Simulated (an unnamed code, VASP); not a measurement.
I: VASP beside the unnamed code

```
CELL_PARAMETERS angstrom
0.00000 2.36560 3.90984
2.19225 0.00000 3.90984
2.19225 2.36560 0.00000
ATOMIC_POSITIONS crystal
I 0.00000 0.00000 0.00000
```

Alike in both runs: task relaxation of cell and atoms; functional revPBE; dispersion D4; k mesh 9 × 9 × 9; occupations fermi-dirac, width 0.05 eV; no spin polarisation.

|  | VASP | unnamed code |
| --- | --- | --- |
| version | VASP 6.6.1 | unnamed code |
| potentials or method | VASP PAW PBE potentials, release 64 (I), cutoff 600 eV | all-electron LAPW, scalar-relativistic |

```tsv
	VASP	unnamed code	unnamed code less VASP
relaxed volume (Å³/atom)	36.21	36.26	+0.044
relaxed length of the cell vector where the two differ most in proportion (Å)	3.192	3.194	+0.0020
```

VASP's potentials were made for PBE, not for revPBE. The unnamed code ran all-electron here, and VASP with PAW potentials.

Neither program's run includes spin-orbit coupling.

How long it took:

- unnamed code: 52 s of wall time on 1 thread of an Arm Neoverse V1, started by `dft run input.yaml --threads 1 --pin off --max-ram 3072MiB --backend cpu --events-out ev --progress --plain --runs-dir out`.

Each time is that of a single run on a shared host, so it is rough. The unnamed code's time covers its whole relaxation, of 9 steps. The unnamed code was a development build.
